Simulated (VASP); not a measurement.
# InCoB3: single point with PBE

Crystal: InCoB3.

```xyz
10
Lattice="3.3245 0.0000 0.0000 1.6622 -9.5962 0.0000 0.0000 0.0000 -3.2589" Properties=species:S:1:pos:R:3 pbc="T T T"
Co    1.6622   -5.6618   -2.4442
Co    3.3245   -3.9344   -0.8147
B     3.3245   -6.6598   -2.4442
B     1.6622   -2.9364   -0.8147
B     1.6622   -3.3395   -2.4442
B     3.3245   -6.2567   -0.8147
B     3.3245   -9.1164   -2.4442
B     1.6622   -0.4798   -0.8147
In    3.3245   -1.3819   -2.4442
In    1.6622   -8.2143   -0.8147
```

```
Program             : VASP 6.6.1
Task                : single point
Functional          : PBE
Potentials or basis : VASP PAW PBE potentials, release 64 (Co, B, In_d)
Cutoff              : 520 eV
k mesh              : 6 × 6 × 6
Occupations         : gaussian, width 0.0536 eV
Spin                : no spin polarisation
```

- Pressure: 2.2 GPa
- Largest force: 1.978 eV/Å
- Band gap on the k mesh: zero (bands 31 and 32 overlap by 1.37 eV)

Forces in eV/Å, atoms in the order of the input:
```
Co   0.000  1.978  0.000
Co   0.000 -1.978  0.000
B    0.000 -1.258  0.000
B    0.000  1.258  0.000
B    0.000 -1.898  0.000
B    0.000  1.898  0.000
B    0.000 -1.449  0.000
B    0.000  1.449  0.000
In   0.000 -1.493  0.000
In   0.000  1.493  0.000
```

Stress tensor (GPa, compression positive):
```
 15.33   0.00   0.00
  0.00   4.92   0.00
  0.00   0.00 -13.60
```

Levels at points of the mesh, in eV from the Fermi level:
| k point | band 29 | band 30 | band 31 | band 32 | band 33 | band 34 |
| --- | --- | --- | --- | --- | --- | --- |
| (0.00, 0.00, 0.00) | -0.55 | 0.07 | 0.27 | 1.48 | 1.69 | 2.00 |
| (0.50, 0.00, 0.00) | -0.93 | -0.77 | -0.12 | 0.31 | 0.32 | 1.69 |
| (0.00, 0.50, 0.00) | -0.53 | -0.28 | 0.09 | 1.25 | 1.83 | 2.00 |
| (0.00, 0.00, 0.50) | -0.30 | -0.30 | 1.01 | 1.01 | 2.77 | 2.77 |
| (0.50, 0.00, 0.50) | -1.15 | -1.15 | -0.28 | -0.28 | 0.29 | 0.29 |
| (0.00, 0.50, 0.50) | -0.08 | -0.08 | 1.03 | 1.03 | 1.63 | 1.63 |

Run time: 3.4 min on 1 thread of AMD EPYC 9R45 96-Core Processor (Zen 5), on a shared host, peak memory 0.3 GiB.

Caveat: the stress differs along the axes, from -14 to 15 GPa; spin-orbit coupling is left out, which moves the levels of the heavy elements; the run has no spin polarisation; forces of over 1 eV/Å act on the atoms, so gaps and moduli don't describe the material at rest. Spin polarisation is off, so any magnetic state and its effect on volume and gap are missing.
